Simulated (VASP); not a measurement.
# CsBa3 (Pm-3m) in VASP: a series of runs, part 2 of 2

VASP 6.6.1. Earlier steps stand in the parts before.

### Step 4. Single point, LDA

INCAR

```
PREC     = Accurate       # precision mode
ENCUT    = 520            # plane-wave cutoff, eV
EDIFF    = 1E-6           # SCF threshold, eV
ISMEAR   = -1             # smearing method
SIGMA    = 0.1            # smearing width, eV
LREAL    = F              # projectors in reciprocal space
LASPH    = T              # aspherical terms in the spheres
NELM     = 60             # most SCF steps
ALGO     = Normal         # electronic algorithm
ISIF     = 2              # what is computed and relaxed
LWAVE    = F              # write WAVECAR
LCHARG   = T              # write CHGCAR
GGA      = CA             # functional
LELF     = T              # ELF
LVHAR    = T            
NBANDS   = 28             # bands
```

KPOINTS

```
regular mesh
0
Gamma
  4 4 4
```

POSCAR

```
CsBa3
1.0
    6.6043710000      0.0000000000      0.0000000000
    0.0000000000      6.6043710000      0.0000000000
    0.0000000000      0.0000000000      6.6043710000
Cs Ba
1 3
Direct
    0.0000000000      0.0000000000      0.0000000000
    0.0000000000      0.5000000000      0.5000000000
    0.5000000000      0.0000000000      0.5000000000
    0.5000000000      0.5000000000      0.0000000000
```

Potentials or basis: VASP PAW LDA potentials, release 64 (Cs_sv, Ba_sv).

Command:

```bash
$ cat potpaw_LDA.64/Cs_sv/POTCAR potpaw_LDA.64/Ba_sv/POTCAR > POTCAR
$ mpirun -np 1 vasp_std > vasp.out
```

OUTCAR:

```text
PREC = Accurate
   ENCUT = 520
   EDIFF = 1E-6
   ISMEAR = -1
   LREAL = F
   LASPH = T
   NELM = 60
   ISIF = 2
   GGA = CA

 ion  position               nearest neighbor table
   1  0.000  0.000  0.000-
   2  0.000  0.500  0.500-   3 4.67   4 4.67   4 4.67   3 4.67   3 4.67   4 4.67   4 4.67   3 4.67

   3  0.500  0.000  0.500-   2 4.67   4 4.67   4 4.67   2 4.67   4 4.67   4 4.67   2 4.67   2 4.67

   4  0.500  0.500  0.000-   2 4.67   3 4.67   2 4.67   3 4.67   3 4.67   3 4.67   2 4.67   2 4.67

  LATTYP: Found a simple cubic cell.
 ALAT       =     6.6043710000

  Lattice vectors:

 A1 = (   6.6043710000,   0.0000000000,   0.0000000000)
 A2 = (   0.0000000000,   6.6043710000,   0.0000000000)
 A3 = (   0.0000000000,   0.0000000000,   6.6043710000)

Analysis of symmetry for initial positions (statically):
=====================================================================
 Subroutine PRICEL returns:
 Original cell was already a primitive cell.

 Routine SETGRP: Setting up the symmetry group for a
 simple cubic supercell.

 Subroutine GETGRP returns: Found 48 space group operations
 (whereof 48 operations were pure point group operations)
 out of a pool of 48 trial point group operations.

The static configuration has the point symmetry O_h .

Analysis of symmetry for dynamics (positions and initial velocities):
=====================================================================
 Subroutine PRICEL returns:
 Original cell was already a primitive cell.

 Routine SETGRP: Setting up the symmetry group for a
 simple cubic supercell.

 Subroutine GETGRP returns: Found 48 space group operations
 (whereof 48 operations were pure point group operations)
 out of a pool of 48 trial point group operations.

The dynamic configuration has the point symmetry O_h .

 Subroutine INISYM returns: Found 48 space group operations
 (whereof 48 operations are pure point group operations),
 and found     1 'primitive' translations

[... 100 lines left out ...]
   IALGO  =     38    algorithm
   IMIX   =      4    mixing-type and parameters
     AMIX     =   0.40;   BMIX     =  1.00
     AMIX_MAG =   1.60;   BMIX_MAG =  1.00
  volume/ion in A,a.u.               =      72.02       485.99
  Fermi-wavevector in a.u.,A,eV,Ry     =   0.840617  1.588536  9.614382  0.706637
  Thomas-Fermi vector in A             =   1.955028
   LORBIT       =      0    0 simple, 1 ext, 2 COOP (PROOUT), +10 PAW based schemes
   GGA     = CA    functional components
   LHFCALC =     F    Hartree Fock is set to
   AEXX    =    0.0000 exact exchange contribution
   IVDW    =     0    specifies the selected vdW correction
   LEPSILON=     F    determine dielectric tensor
   LRPA    =     F    only Hartree local field effects (RPA)
 non-spin polarized calculation
  energy-cutoff  :      520.00
  volume of cell :      288.07
 maximum number of plane-waves:      7809
 NGX is ok and might be reduce to    50

 number of electron      38.9999992 magnetization

 Free energy of the ion-electron system (eV)
  ---------------------------------------------------
  ext. energy  EPLUGINS =         0.00000000
  ---------------------------------------------------
  free energy    TOTEN  =        -7.08818970 eV

  energy without entropy =       -6.87971127  energy(sigma->0) =       -6.98395048

 E-fermi :   1.1526     XC(G=0):  -7.1197

 val. band max:        1.0981014806   @ k =   0.5000   0.2500   0.2500
 cond. band min:       1.1829134139   @ k =   0.0000   0.0000   0.0000
 fundamental gap:      0.0848119333
 Fermi energy:         1.1525747906

 k-point     1 :       0.0000    0.0000    0.0000
  band No.  band energies     occupation
      1     -28.0634      2.00000
      2     -28.0414      2.00000
      3     -28.0414      2.00000
      4     -21.7126      2.00000
      5     -13.3260      2.00000
      6     -13.3260      2.00000
[... 299 lines left out ...]
     27       2.4792      0.00000
     28       2.8250      0.00000

------------------------ aborting loop because EDIFF is reached ----------------------------------------

  FORCE on cell =-STRESS in cart. coord.  units (eV):
  Direction    XX          YY          ZZ          XY          YZ          ZX
  --------------------------------------------------------------------------------------
  -------------------------------------------------------------------------------------
  Total       -1.8777489     -1.8777489     -1.8777489     -0.0000000      0.0000000     -0.0000000
  in kB      -10.4436838    -10.4436838    -10.4436838     -0.0000000      0.0000000     -0.0000000
  external PRESSURE =     -10.4436838 kB  Pullay stress =       0.0000000 kB

 VOLUME and BASIS-vectors are now :
 -----------------------------------------------------------------------------
  energy-cutoff  :      520.00
  volume of cell :      288.07
      direct lattice vectors                 reciprocal lattice vectors
     6.604371000  0.000000000  0.000000000     0.151414874  0.000000000  0.000000000
     0.000000000  6.604371000  0.000000000     0.000000000  0.151414874  0.000000000
     0.000000000  0.000000000  6.604371000     0.000000000  0.000000000  0.151414874

 POSITION                                       TOTAL-FORCE (eV/Angst)
 -----------------------------------------------------------------------------------
      0.00000      0.00000      0.00000         0.000000      0.000000      0.000000
      0.00000      3.30219      3.30219         0.000000      0.000000      0.000000
      3.30219      0.00000      3.30219         0.000000      0.000000      0.000000
      3.30219      3.30219      0.00000         0.000000      0.000000      0.000000
 -----------------------------------------------------------------------------------
    total drift:                                0.000000     -0.000000      0.000000

  FREE ENERGIE OF THE ION-ELECTRON SYSTEM (eV)
  ---------------------------------------------------
  free  energy   TOTEN  =        -7.0881896961 eV

  energy  without entropy=       -6.8797112716  energy(sigma->0) =       -6.98395048
```

OSZICAR:

```text
N       E                     dE             d eps       ncg     rms          rms(c)
DAV:   1     0.307573815976E+03    0.30757E+03   -0.15136E+04   560   0.111E+03
DAV:   2     0.230628818180E+02   -0.28451E+03   -0.27884E+03   816   0.219E+02
DAV:   3    -0.600167405672E+01   -0.29065E+02   -0.28797E+02   800   0.728E+01
DAV:   4    -0.711335866259E+01   -0.11117E+01   -0.11047E+01   800   0.123E+01
DAV:   5    -0.714548550579E+01   -0.32127E-01   -0.32078E-01   796   0.209E+00    0.250E+00
DAV:   6    -0.710108455894E+01    0.44401E-01   -0.89041E-02   792   0.943E-01    0.143E+00
DAV:   7    -0.708865064772E+01    0.12434E-01   -0.75080E-02   800   0.919E-01    0.207E-01
DAV:   8    -0.708817089406E+01    0.47975E-03   -0.51265E-03   776   0.248E-01    0.416E-02
DAV:   9    -0.708818541201E+01   -0.14518E-04   -0.13632E-04   816   0.374E-02    0.201E-02
DAV:  10    -0.708818958066E+01   -0.41687E-05   -0.15045E-05   744   0.168E-02    0.339E-03
DAV:  11    -0.708818969609E+01   -0.11542E-06   -0.74289E-07   504   0.299E-03
   1 F= -.70881897E+01 E0= -.69839505E+01  d E =-.208478E+00
```

Run time: 72 s. Hardware: 1 thread of Intel Xeon Platinum 8375C at 2.90GHz (Ice Lake), shared host; peak memory 0.31 GiB.

What came out:

* Free energy: -7.0882 eV
* Pressure: -1.0 GPa
* Band gap on the k mesh: zero (an odd number of electrons rules out a gap without spin polarisation)

Caveat: spin-orbit coupling is left out, which moves the levels of the heavy elements.

### Step 5. Summary

```tsv
level	potentials or basis	gap on the mesh (eV)	pressure (GPa)
PBEsol	VASP PAW PBE potentials, release 64 (Cs_sv, Ba_sv)	none	-0.5
RPBE	VASP PAW PBE potentials, release 64 (Cs_sv, Ba_sv)	none	0.6
LDA	VASP PAW LDA potentials, release 64 (Cs_sv, Ba_sv)	none	-1.0
```

Alike in all rows: task single point; no spin polarisation; cell as given; k mesh 4 × 4 × 4; cutoff (eV) 520; smearing fermi-dirac 0.1 eV.

Caveats: spin-orbit coupling is left out, which moves the levels of the heavy elements; the PAW data sets were made with another functional, which shifts forces and pressure a little (at least some runs).

Total energies depend on the potentials used, so only differences within one code and one set of settings carry meaning.

The gap in the log of VASP goes by the Fermi energy; the results here count the filled bands.